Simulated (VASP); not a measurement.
# NaH16ClO8 in VASP: a series of runs, part 2 of 2

VASP 6.6.1. The steps go on from the part before.

**4. Single point, PBE+D3(BJ)**

INCAR reads:

```
PREC = Accurate ; ENCUT = 520
EDIFF = 1E-6 ; ISMEAR = -1
SIGMA = 0.05 ; LREAL = False
LASPH = True ; NELM = 120
ALGO = Normal ; ISIF = 2
LWAVE = False ; LCHARG = False
GGA = PE ; IVDW = 12
NBANDS = 58 ; GGA_COMPAT = False
```

KPOINTS reads:

```
Automatic mesh
0
Gamma
  1 1 1
```

POSCAR reads:

```
NaH16ClO8
1.0
    6.5731380000      0.0000000000      0.0000000000
    0.0000000000      6.5731380000      0.0000000000
    0.0000000000      0.0000000000      6.5731380000
O H Na Cl
8 16 1 1
Direct
   -0.0059180258      0.7049753101      0.4328069789
    0.9694304303      0.4043730711      0.9176439016
    0.2162893887     -0.0451991119      0.1648527690
    0.4398660122      0.7198996887      0.8039386972
    0.5839068037      0.3933129047      1.0504115386
    0.0487438420     -0.0061766541      0.7646423976
    0.6596544907     -0.0087781513      0.5741702061
    0.4867233884      0.6548014054      0.3128642667
    0.0512388451      0.7966818892      0.3462273270
   -0.0607928816      0.6016304541      0.3430781462
    0.8332701976      0.4118276537      0.9774935503
    0.9936045767      0.2589174303      0.8926025895
    0.2639987172      0.0654329789      0.2442973204
    0.2117405720     -0.0122316008      0.0202642939
    0.5458123654      0.7720513399      0.7121104106
    0.5063943584      0.6084308591      0.8656291713
    0.5390880277      0.2634206067      1.1056210900
    0.5480943805      0.4974640727      1.1612414040
    0.1210685064      0.0362231859      0.6444714838
   -0.0959815540      0.0032708883      0.7124298927
    0.7061923848     -0.0746066795      0.4450081529
    0.5571007333      0.0862297429      0.5433021488
    0.4081612161      0.7359042211      0.2156656379
    0.3824809398      0.5943888596      0.3908026882
    0.1277319904      0.6375797983      0.7396162989
    0.2910786294      0.2816006601      0.4787059088
```

Potentials or basis: VASP PAW PBE potentials, release 64 (O, H, Na_pv, Cl).

The run is started by

```sh
$ cat potpaw_PBE.64/O/POTCAR potpaw_PBE.64/H/POTCAR potpaw_PBE.64/Na_pv/POTCAR potpaw_PBE.64/Cl/POTCAR > POTCAR
$ mpirun -np 1 vasp_gam > vasp.out
```

OUTCAR:

```text
PREC = Accurate
   ENCUT = 520
   EDIFF = 1E-6
   ISMEAR = -1
   LREAL = False
   LASPH = True
   NELM = 120
   ISIF = 2
   GGA = PE
   IVDW = 12
 IVDW          = 12

 ion  position               nearest neighbor table
   1  0.994  0.705  0.433-   9 0.91  10 0.97  25 2.24
   2  0.969  0.404  0.918-  11 0.98  12 0.98  25 2.19
   3  0.216  0.955  0.165-  13 0.95  14 0.98
   4  0.440  0.720  0.804-  16 0.94  15 0.98  25 2.16
   5  0.584  0.393  0.050-  17 0.97  18 1.03
   6  0.049  0.994  0.765-  19 0.96  20 1.01
   7  0.660  0.991  0.574-  22 0.94  21 1.00
   8  0.487  0.655  0.313-  24 0.94  23 0.98
   9  0.051  0.797  0.346-   1 0.91
  10  0.939  0.602  0.343-   1 0.97
  11  0.833  0.412  0.977-   2 0.98
  12  0.994  0.259  0.893-   2 0.98
  13  0.264  0.065  0.244-   3 0.95
  14  0.212  0.988  0.020-   3 0.98
[... 8 lines left out ...]
  23  0.408  0.736  0.216-   8 0.98
  24  0.382  0.594  0.391-   8 0.94
  25  0.128  0.638  0.740-   4 2.16   2 2.19   1 2.24
  26  0.291  0.282  0.479-

  LATTYP: Found a simple cubic cell.
[... 210 lines left out ...]
 fundamental gap:      4.3226978247
 Fermi energy:        -1.4813221803

 k-point     1 :       0.0000    0.0000    0.0000
  band No.  band energies     occupation
      1     -23.1673      2.00000
      2     -23.1168      2.00000
      3     -23.0850      2.00000
      4     -22.5875      2.00000
      5     -22.4047      2.00000
      6     -22.0875      2.00000
[... 43 lines left out ...]
     50       7.1263      0.00000
     51       7.3392      0.00000
 [bands above 51 left out]

------------------------ aborting loop because EDIFF is reached ----------------------------------------

 Edisp (eV)   -1.16560

 E8    (eV) :    -0.2934

  FORCE on cell =-STRESS in cart. coord.  units (eV):
  Direction    XX          YY          ZZ          XY          YZ          ZX
  --------------------------------------------------------------------------------------
  -------------------------------------------------------------------------------------
  Total       5.15474     6.91102     5.67708     1.82477    -3.23161    -2.01539
  in kB      29.08029    38.98830    32.02707    10.29438   -18.23104   -11.36978
  external pressure =       33.37 kB  Pullay stress =        0.00 kB

 VOLUME and BASIS-vectors are now :
 -----------------------------------------------------------------------------
  energy-cutoff  :      520.00
  volume of cell :      284.00
      direct lattice vectors                 reciprocal lattice vectors
     6.573138000  0.000000000  0.000000000     0.152134338  0.000000000  0.000000000
     0.000000000  6.573138000  0.000000000     0.000000000  0.152134338  0.000000000
     0.000000000  0.000000000  6.573138000     0.000000000  0.000000000  0.152134338

 POSITION                                       TOTAL-FORCE (eV/Angst)
 -----------------------------------------------------------------------------------
      6.53424      4.63390      2.84490        -2.006723     -2.574344      2.183178
      6.37220      2.65800      6.03180         0.444726     -0.129236      0.025193
      1.42170      6.27604      1.08360        -0.430552     -2.093930     -0.976977
      2.89130      4.73200      5.28440         0.105513      1.175843     -0.628045
      3.83810      2.58530      0.33136         0.159198      0.092915     -0.001615
      0.32040      6.53254      5.02610        -1.694252     -0.290210      0.378942
[... 18 lines left out ...]
      0.83960      4.19090      4.86160        -0.234166     -0.221601     -0.046721
      1.91330      1.85100      3.14660         0.013182     -0.310813      0.153335
 -----------------------------------------------------------------------------------
    total drift:                               -0.000947      0.000554      0.001460

  FREE ENERGIE OF THE ION-ELECTRON SYSTEM (eV)
  ---------------------------------------------------
  free  energy   TOTEN  =      -124.1774437930 eV

  energy  without entropy=     -124.1774437930  energy(sigma->0) =     -124.17744379
```

stdout:

```text
POSCAR found type information on POSCAR O H NaCl
 POSCAR found :  4 types and      26 ions
 scaLAPACK will be used
 -----------------------------------------------------------------------------
|                                                                             |
|                                                                             |
|     You have a (more or less) 'large supercell' and for larger cells it     |
|     might be more efficient to use real-space projection operators.         |
|     Therefore, try LREAL= Auto in the INCAR file.                           |
|     Mind: For very accurate calculation, you might also keep the            |
|     reciprocal projection scheme (i.e. LREAL=.FALSE.).                      |
|                                                                             |
 -----------------------------------------------------------------------------

 LDA part: xc-table for (Slater+PW92), standard interpolation
 POSCAR, INCAR and KPOINTS ok, starting setup
 FFT: planning ... GRIDC
 FFT: planning ... GRID_SOFT
 FFT: planning ... GRID
 WAVECAR not read
 entering main loop
```

It took 34 s on 1 thread of Intel Xeon (Emerald Rapids), shared host; peak memory 0.34 GiB.

Results:

* Free energy: -124.1774 eV
* Pressure: 3.3 GPa
* Largest force: 4.519 eV/Å
* Dispersion energy per atom: -0.045 eV

Forces on the atoms (eV/Å):
```
O   -2.007 -2.574  2.183
O    0.445 -0.129  0.025
O   -0.431 -2.094 -0.977
O    0.106  1.176 -0.628
O    0.159  0.093 -0.002
O   -1.694 -0.290  0.379
O    2.590 -2.160 -0.268
O    1.320  1.281 -1.273
H    1.916  2.988 -2.796
H   -0.044 -0.346  0.066
H   -0.555 -0.259  0.122
H    0.091  0.217 -0.093
H    0.400  1.784  0.967
H   -0.196  0.151  0.002
H   -0.323  0.677 -0.168
H    0.532 -1.814  0.927
H   -0.036  0.136 -0.104
H    0.071 -0.502  0.076
H    0.945  0.800 -0.659
H    0.531 -0.119  0.421
H   -0.522  0.432  1.023
H   -1.769  1.685 -0.554
H   -0.161  0.765 -0.051
H   -1.149 -1.363  1.275
Na  -0.234 -0.222 -0.047
Cl   0.013 -0.311  0.153
```

Caveat: the k points lie up to 0.96 Å⁻¹ apart, too coarse for converged energies, forces and pressures; the atoms stand as in a frame of molecular dynamics.

**5. The runs side by side**

| cell | pressure (GPa) | largest force (eV/Å) |
| --- | --- | --- |
| as given, atomic positions A | 1.9 | 4.27 |
| as given, atomic positions B | 1.8 | 3.58 |
| as given, atomic positions C | 3.3 | 4.52 |

Alike in all rows: task single point; level PBE+D3(BJ); potentials or basis VASP PAW PBE potentials, release 64 (O, H, Na_pv, Cl); no spin polarisation; k mesh 1 × 1 × 1; cutoff (eV) 520; smearing fermi-dirac 0.05 eV.

Caveats: all runs use coarse meshes; the atoms stand as in a frame of molecular dynamics (at least some runs).

Total energies depend on the potentials used, so only differences within one code and one set of settings carry meaning.
